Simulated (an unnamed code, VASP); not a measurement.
ZrO2: VASP beside the unnamed code

The input INCAR:

```
ALGO = Normal ; EDIFF = 1E-6
ENCUT = 600 ; GGA = PE
GGA_COMPAT = F ; ISIF = 2
ISMEAR = 0 ; LASPH = T
LCHARG = T ; LELF = T
LREAL = F ; LVHAR = T
LWAVE = F ; NBANDS = 60
NELM = 120 ; PREC = Accurate
SIGMA = 0.02
```

Contents of KPOINTS:

```
k-points
0
Gamma
  6 6 2
```

Contents of POSCAR:

```
ZrO2
1.0
    4.0311985969      0.0000000000      0.0000000000
    0.0000000000      4.0311985969      0.0000000000
    0.0000000000      0.0000000000     10.7604096120
Zr O
4 8
Direct
    0.0000000000      0.0000000000      0.0000000000
    0.0000000000      0.5000000000      0.2500000000
    0.5000000000      0.5000000000      0.5000000000
    0.5000000000      0.0000000000      0.7500000000
    0.5000000000      0.5000000000      0.2988187035
    0.0000000000      0.0000000000      0.2011812965
    0.0000000000      0.5000000000      0.4511812965
    0.0000000000      0.5000000000      0.0488187035
    0.0000000000      0.0000000000      0.7988187035
    0.5000000000      0.5000000000      0.7011812965
    0.5000000000      0.0000000000      0.9511812965
    0.5000000000      0.0000000000      0.5488187035
```

Input for the unnamed code:

```yaml
crystal:
  lattice:
    - [4.0311985969, 0.0, 0.0]
    - [0.0, 4.0311985969, 0.0]
    - [0.0, 0.0, 10.760409612]
  atoms:
    - { symbol: Zr, position: [0.0, 0.0, 0.0] }
    - { symbol: Zr, position: [0.0, 0.5, 0.25] }
    - { symbol: Zr, position: [0.5, 0.5, 0.5] }
    - { symbol: Zr, position: [0.5, 0.0, 0.75] }
    - { symbol: O, position: [0.5, 0.5, 0.2988187035] }
    - { symbol: O, position: [0.0, 0.0, 0.2011812965] }
    - { symbol: O, position: [0.0, 0.5, 0.4511812965] }
    - { symbol: O, position: [0.0, 0.5, 0.0488187035] }
    - { symbol: O, position: [0.0, 0.0, 0.7988187035] }
    - { symbol: O, position: [0.5, 0.5, 0.7011812965] }
    - { symbol: O, position: [0.5, 0.0, 0.9511812965] }
    - { symbol: O, position: [0.5, 0.0, 0.5488187035] }
basis:
  ecutwfc: 420
kpoints:
  mp_grid: { grid: [6, 6, 2] }
hamiltonian:
  xc: pbe
scf:
  occupations: { method: gaussian, width: 0.02 }
output:
  forces: true
  stress: true
  eigenvalues: true
```

Alike in both runs: task single point; functional PBE; k mesh 6 × 6 × 2; occupations gaussian, width 0.02 eV; no spin polarisation.

|  | VASP | unnamed code |
| --- | --- | --- |
| version | VASP 6.6.1 | unnamed code |
| potentials or method | VASP PAW PBE potentials, release 64 (Zr_sv, O) | scalar-relativistic, plane waves, PAW |
| plane-wave cutoff (eV) | 600 | 420 |
| valence electrons in the cell | 96 | 96 |

```tsv
	VASP	unnamed code	unnamed code less VASP
gap on the k mesh at the Fermi level (eV)	3.91	3.91	+0.004
least direct gap on the mesh (eV)	3.91	3.91	+0.004
pressure (GPa)	0.1	0.0	-0.07
```

How long it took:

- unnamed code: 10 s of wall time on 1 thread of an Arm Neoverse V2, started by `dft run input.yaml --threads 1 --pin off --max-ram 2560MiB --backend cpu --events-out ev --progress --plain --runs-dir out`.

Each time is that of a single run on a shared host, so it is rough. A run may also have computed things that aren't shown. The unnamed code was a development build.
